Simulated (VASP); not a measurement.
# BiIr (zincblende type) (F-43m) in VASP: single point with PBE

Aim: the single point of BiIr (zincblende type) with PBE.

Program: VASP 6.6.1. These are calculated values, not measurements. Logs are shortened: lines on timing, memory, paths and dates and some standing lists are left out, and cuts for length are marked.

### 1 The cell of the first run

Symmetry: F-43m, No. 216, cubic system. The conventional cell has a = 5.706 Å, b = 5.706 Å, c = 5.706 Å, α = 90.00°, β = 90.00°, γ = 90.00°. Within 3.3 Å of Ir (site symmetry -43m) lie 4 Bi at 2.47 Å. Within 3.3 Å of Bi (site symmetry -43m) lie 4 Ir at 2.47 Å.

### 2 Single point, PBE

The input, INCAR:

```
PREC = Accurate ; ENCUT = 500
EDIFF = 1E-6 ; ISMEAR = -1
SIGMA = 0.1 ; LREAL = F
LASPH = T ; NELM = 120
ALGO = Normal ; ISIF = 2
LWAVE = F ; LCHARG = F
GGA = PE ; NBANDS = 19
GGA_COMPAT = F
```

The input, KPOINTS:

```
Automatic mesh
0
Gamma
  12 12 12
```

The input, POSCAR:

```
BiIr
1.0
    0.0000000000      2.8532032803      2.8532032803
    2.8532032803      0.0000000000      2.8532032803
    2.8532032803      2.8532032803      0.0000000000
Ir Bi
1 1
Direct
    0.0000000000      0.0000000000      0.0000000000
    0.2500000000      0.2500000000      0.2500000000
```

Potentials or basis: VASP PAW PBE potentials, release 64 (Ir, Bi_d).

Command:

```bash
$ cat potpaw_PBE.64/Ir/POTCAR potpaw_PBE.64/Bi_d/POTCAR > POTCAR
$ mpirun -np 1 vasp_std > vasp.out
```

OUTCAR:

```text
PREC = Accurate
   ENCUT = 500
   EDIFF = 1E-6
   ISMEAR = -1
   LREAL = F
   LASPH = T
   NELM = 120
   ISIF = 2
   GGA = PE

 ion  position               nearest neighbor table
   1  0.000  0.000  0.000-   2 2.47   2 2.47   2 2.47   2 2.47
   2  0.250  0.250  0.250-   1 2.47   1 2.47   1 2.47   1 2.47

  LATTYP: Found a face centered cubic cell.
 ALAT       =     5.7064065606

  Lattice vectors:

 A1 = (   0.0000000000,   2.8532032803,   2.8532032803)
 A2 = (   2.8532032803,   0.0000000000,   2.8532032803)
 A3 = (   2.8532032803,   2.8532032803,   0.0000000000)

Analysis of symmetry for initial positions (statically):
=====================================================================
 Subroutine PRICEL returns:
 Original cell was already a primitive cell.

 Routine SETGRP: Setting up the symmetry group for a
 face centered cubic supercell.

 Subroutine GETGRP returns: Found 24 space group operations
 (whereof 24 operations were pure point group operations)
 out of a pool of 48 trial point group operations.

The static configuration has the point symmetry T_d .

Analysis of symmetry for dynamics (positions and initial velocities):
=====================================================================
 Subroutine PRICEL returns:
 Original cell was already a primitive cell.

 Routine SETGRP: Setting up the symmetry group for a
 face centered cubic supercell.

 Subroutine GETGRP returns: Found 24 space group operations
 (whereof 24 operations were pure point group operations)
 out of a pool of 48 trial point group operations.

The dynamic configuration has the point symmetry T_d .

 Subroutine INISYM returns: Found 24 space group operations
 (whereof 24 operations are pure point group operations),
 and found     1 'primitive' translations

----------------------------------------------------------------------------------------

                                     Primitive cell

  volume of cell :      46.4545

  direct lattice vectors                    reciprocal lattice vectors
     0.000000000  2.853203280  2.853203280    -0.175241632  0.175241632  0.175241632
     2.853203280  0.000000000  2.853203280     0.175241632 -0.175241632  0.175241632
     2.853203280  2.853203280  0.000000000     0.175241632  0.175241632 -0.175241632

  length of vectors
     4.035038775  4.035038775  4.035038775     0.303527411  0.303527411  0.303527411

  position of ions in fractional coordinates (direct lattice)
     0.000000000  0.000000000  0.000000000
     0.250000000  0.250000000  0.250000000

  ion indices of the primitive-cell ions
   primitive index   ion index
                 1           1
                 2           2

----------------------------------------------------------------------------------------

 KPOINTS: Automatic mesh

Automatic generation of k-mesh.
 Grid dimensions read from file:
 generate k-points for:   12   12   12

 Generating k-lattice:

  Cartesian coordinates                     Fractional coordinates (reciprocal lattice)
    -0.014603469  0.014603469  0.014603469     0.083333333  0.000000000  0.000000000
     0.014603469 -0.014603469  0.014603469     0.000000000  0.083333333  0.000000000
     0.014603469  0.014603469 -0.014603469     0.000000000  0.000000000  0.083333333

  Length of vectors
     0.025293951  0.025293951  0.025293951

  Shift w.r.t. Gamma in fractional coordinates (k-lattice)
     0.000000000  0.000000000  0.000000000

 Subroutine IBZKPT returns following result:
 ===========================================

 Found     72 irreducible k-points:

 Following reciprocal coordinates:
            Coordinates               Weight
  0.000000  0.000000  0.000000      1.000000
  0.083333  0.000000  0.000000      8.000000
  0.166667  0.000000  0.000000      8.000000
  0.250000  0.000000  0.000000      8.000000
  0.333333  0.000000  0.000000      8.000000
  0.416667  0.000000  0.000000      8.000000
[... 16 lines left out ...]
  0.500000  0.166667  0.000000     24.000000
 -0.416667  0.166667  0.000000     24.000000
 [... further k-points ...]
   k-points           NKPTS =     72   k-points in BZ     NKDIM =     72   number of bands    NBANDS=     19
   number of dos      NEDOS =    301   number of ions     NIONS =      2
   total plane-waves  NPLWV =  27000
   dimension x,y,z NGX =    30 NGY =   30 NGZ =   30
   dimension x,y,z NGXF=    60 NGYF=   60 NGZF=   60
   ions per type =               1   1
   NGX,Y,Z   is equivalent  to a cutoff of  12.36, 12.36, 12.36 a.u.
   NGXF,Y,Z  is equivalent  to a cutoff of  24.72, 24.72, 24.72 a.u.
 SYSTEM =  unknown system
   PREC   = accura    normal or accurate (medium, high low for compatibility)
   ISTART =      0    job   : 0-new  1-cont  2-samecut
   ICHARG =      2    charge: 1-file 2-atom 10-const
   ISPIN  =      1    spin polarized calculation?
   LNONCOLLINEAR =      F non collinear calculations
   LSORBIT =      F    spin-orbit coupling
   LASPH  =      T    aspherical Exc in radial PAW
   ENCUT  =  500.0 eV  36.75 Ry    6.06 a.u.   7.36  7.36  7.36*2*pi/ulx,y,z
   NELM   =    120;   NELMIN=  2; NELMDL= -5     # of ELM steps
   EDIFF  = 0.1E-05   stopping-criterion for ELM
   LREAL  =      F    real-space projection
   EDIFFG = 0.1E-04   stopping-criterion for IOM
   NSW    =      0    number of steps for IOM
   IBRION =     -1    ionic relax: 0-MD 1-quasi-New 2-CG
   NFREE  =      0    steps in history (QN), initial steepest desc. (CG)
   ISIF   =      2    stress and relaxation
   ISYM   =      2    0-nonsym 1-usesym 2-fastsym
   POTIM  = 0.5000    time-step for ionic-motion
   TEBEG  =    0.0;   TEEND  =   0.0 temperature during run
   PSTRESS=    0.0 pullay stress
   NELECT =      24.0000    total number of electrons
   NUPDOWN=      -1.0000    fix difference up-down
   EMIN   =  10.00;   EMAX   =-10.00  energy-range for DOS
   EFERMI =   0.00;   METHOD = LEGACY
   ISMEAR =    -1;   SIGMA  =   0.10  broadening in eV -4-tet -1-fermi 0-gaus
   EFERMI_NEDOS =   21; number of points for ismear=-14 and -15
   IALGO  =     38    algorithm
   IMIX   =      4    mixing-type and parameters
     AMIX     =   0.40;   BMIX     =  1.00
     AMIX_MAG =   1.60;   BMIX_MAG =  1.00
  volume/ion in A,a.u.               =      23.23       156.75
  Fermi-wavevector in a.u.,A,eV,Ry     =   1.313618  2.482379 23.478120  1.725593
  Thomas-Fermi vector in A             =   2.443928
   LORBIT       =      0    0 simple, 1 ext, 2 COOP (PROOUT), +10 PAW based schemes
   GGA     = PE    functional components
   LHFCALC =     F    Hartree Fock is set to
   AEXX    =    0.0000 exact exchange contribution
   IVDW    =     0    specifies the selected vdW correction
   LEPSILON=     F    determine dielectric tensor
   LRPA    =     F    only Hartree local field effects (RPA)
 non-spin polarized calculation
  energy-cutoff  :      500.00
  volume of cell :       46.45
 maximum number of plane-waves:      1243
 NGX is ok and might be reduce to    30

 number of electron      23.9999993 magnetization

 Free energy of the ion-electron system (eV)
  ---------------------------------------------------
  ext. energy  EPLUGINS =         0.00000000
  ---------------------------------------------------
  free energy    TOTEN  =       -10.54396596 eV

  energy without entropy =      -10.50845624  energy(sigma->0) =      -10.52621110

 E-fermi :   7.7515     XC(G=0): -11.0279

 val. band max:        7.7495573502   @ k =  -0.4167   0.3333   0.1667
 cond. band min:       7.7879273079   @ k =   0.3333   0.0833   0.0000
 fundamental gap:      0.0383699576
 Fermi energy:         7.7515260456

 k-point     1 :       0.0000    0.0000    0.0000
  band No.  band energies     occupation
      1     -15.1235      2.00000
      2     -15.1235      2.00000
      3     -15.1235      2.00000
      4     -15.0498      2.00000
      5     -15.0498      2.00000
      6      -5.5001      2.00000
[... 11 lines left out ...]
     18      15.3057      0.00000
     19      16.6130      0.00000

 k-point     2 :       0.0833    0.0000    0.0000
  band No.  band energies     occupation
      1     -15.1261      2.00000
      2     -15.1240      2.00000
      3     -15.1240      2.00000
      4     -15.0483      2.00000
      5     -15.0483      2.00000
      6      -5.4229      2.00000
[... 11 lines left out ...]
     18      15.6390      0.00000
     19      17.4587      0.00000

 k-point     3 :       0.1667    0.0000    0.0000
  band No.  band energies     occupation
      1     -15.1335      2.00000
      2     -15.1251      2.00000
      3     -15.1251      2.00000
      4     -15.0448      2.00000
      5     -15.0448      2.00000
      6      -5.2022      2.00000
[... 11 lines left out ...]
     18      16.1816      0.00000
     19      17.7656      0.00000

 k-point     4 :       0.2500    0.0000    0.0000
  band No.  band energies     occupation
      1     -15.1437      2.00000
      2     -15.1255      2.00000
      3     -15.1255      2.00000
      4     -15.0410      2.00000
      5     -15.0410      2.00000
      6      -4.8749      2.00000
[... 11 lines left out ...]
     18      16.6323      0.00000
     19      17.8963      0.00000

 k-point     5 :       0.3333    0.0000    0.0000
  band No.  band energies     occupation
      1     -15.1540      2.00000
      2     -15.1250      2.00000
      3     -15.1250      2.00000
      4     -15.0381      2.00000
      5     -15.0381      2.00000
      6      -4.5102      2.00000
[... 11 lines left out ...]
     18      16.9112      0.00000
     19      18.7237      0.00000
[... 334 lines left out ...]
      2     -15.1274      2.00000
      3     -15.1211      2.00000
      4     -15.0433      2.00000
      5     -15.0316      2.00000
      6      -4.5280      2.00000
[... 11 lines left out ...]
     18      18.0517      0.00000
     19      19.4175      0.00000

 k-point    22 :       0.4167    0.1667    0.0000
  band No.  band energies     occupation
      1     -15.1601      2.00000
      2     -15.1320      2.00000
      3     -15.1214      2.00000
      4     -15.0404      2.00000
      5     -15.0295      2.00000
      6      -4.2025      2.00000
[... 11 lines left out ...]
     18      18.1210      0.00000
     19      19.3658      0.00000

 k-point    23 :       0.5000    0.1667    0.0000
  band No.  band energies     occupation
      1     -15.1614      2.00000
      2     -15.1343      2.00000
      3     -15.1226      2.00000
      4     -15.0381      2.00000
      5     -15.0291      2.00000
      6      -3.9809      2.00000
[... 11 lines left out ...]
     18      18.1420      0.00000
     19      19.4517      0.00000

 k-point    24 :      -0.4167    0.1667    0.0000
  band No.  band energies     occupation
      1     -15.1601      2.00000
      2     -15.1342      2.00000
      3     -15.1248      2.00000
      4     -15.0366      2.00000
      5     -15.0301      2.00000
      6      -3.9504      2.00000
[... 11 lines left out ...]
     18      18.9843      0.00000
     19      20.1072      0.00000

 [... further k-points ...]
[... 5 lines left out ...]
  --------------------------------------------------------------------------------------
  -------------------------------------------------------------------------------------
  Total        9.3106057      9.3106057      9.3106057     -0.0000000      0.0000000     -0.0000000
  in kB      321.1148411    321.1148411    321.1148411     -0.0000000      0.0000000     -0.0000000
  external PRESSURE =     321.1148411 kB  Pullay stress =       0.0000000 kB

 VOLUME and BASIS-vectors are now :
 -----------------------------------------------------------------------------
  energy-cutoff  :      500.00
  volume of cell :       46.45
      direct lattice vectors                 reciprocal lattice vectors
     0.000000000  2.853203280  2.853203280    -0.175241632  0.175241632  0.175241632
     2.853203280  0.000000000  2.853203280     0.175241632 -0.175241632  0.175241632
     2.853203280  2.853203280  0.000000000     0.175241632  0.175241632 -0.175241632

 POSITION                                       TOTAL-FORCE (eV/Angst)
 -----------------------------------------------------------------------------------
      0.00000      0.00000      0.00000        -0.000000     -0.000000     -0.000000
      1.42660      1.42660      1.42660         0.000000      0.000000      0.000000
 -----------------------------------------------------------------------------------
    total drift:                               -0.000000     -0.000000     -0.000000

  FREE ENERGIE OF THE ION-ELECTRON SYSTEM (eV)
  ---------------------------------------------------
  free  energy   TOTEN  =       -10.5439659588 eV

  energy  without entropy=      -10.5084562356  energy(sigma->0) =      -10.52621110
```

Wall time 2.2 min (1 thread of Intel Xeon 8481C, shared host); peak memory 0.21 GiB.

What came out:

```
Free energy            : -10.5440 eV
Pressure               : 32.1 GPa
Band gap on the k mesh : zero (bands 12 and 13 overlap by 4.28 eV)
```

Caveat: the cell stands under pressure; spin-orbit coupling is left out, which moves the levels of the heavy elements.

The gap in the log of VASP goes by the Fermi energy; the results here count the filled bands.